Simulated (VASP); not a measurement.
Input of a VASP 6.6.1 run:

The input INCAR:

```
SYSTEM = InGaTe3
ALGO = Normal
EDIFF = 1E-6
ENCUT = 520
GGA = PE
ISIF = 2
ISMEAR = 0
LASPH = .True.
LCHARG = .False.
LREAL = .False.
LWAVE = .False.
NBANDS = 30
NELM = 80
PREC = Accurate
SIGMA = 0.1
```

File KPOINTS:

```
k-points
0
Gamma
  3 3 3
  0 0 0
```

The input POSCAR:

```
InGaTe3
1.0
    3.4500900768      1.9919104329      4.5727338671
   -3.4500900768      1.9919104329      4.5727338671
    0.0000000000     -3.9838208708      4.5727338649
In Ga Te
1 1 3
Direct
    0.5000000000      0.5000000000      0.5000000000
    0.0000000000      0.0000000000      0.0000000000
    0.5000000000      0.5000000000      0.0000000000
    0.0000000000      0.5000000000      0.5000000000
    0.5000000000      0.0000000000      0.5000000000
```

Potentials or basis: VASP PAW PBE potentials, release 64 (In_d, Ga_d, Te).

Launch:

```bash
$ cat potpaw_PBE.64/In_d/POTCAR potpaw_PBE.64/Ga_d/POTCAR potpaw_PBE.64/Te/POTCAR > POTCAR
$ mpirun -np 1 vasp_std > vasp.out
```

Task: What does it give for the pressure?

Result: -0.1 GPa.

Task: Estimate the band gap on the k mesh.

Result: Zero (bands 22 and 23 overlap by 0.93 eV).

Stress tensor (GPa, compression positive):
```
 0.03  0.00  0.00
 0.00  0.03  0.00
 0.00  0.00 -0.35
```

Caveat: the k points lie up to 0.38 Å⁻¹ apart, too coarse for converged energies and pressures of a metal; spin-orbit coupling is left out, which moves the levels of the heavy elements.

Timing: the PBE single point behind this (5 atoms in its input) took 23 s of wall time on one MPI rank of Intel Xeon 6975P-C (Granite Rapids). The host was shared with other jobs, which can slow a run.
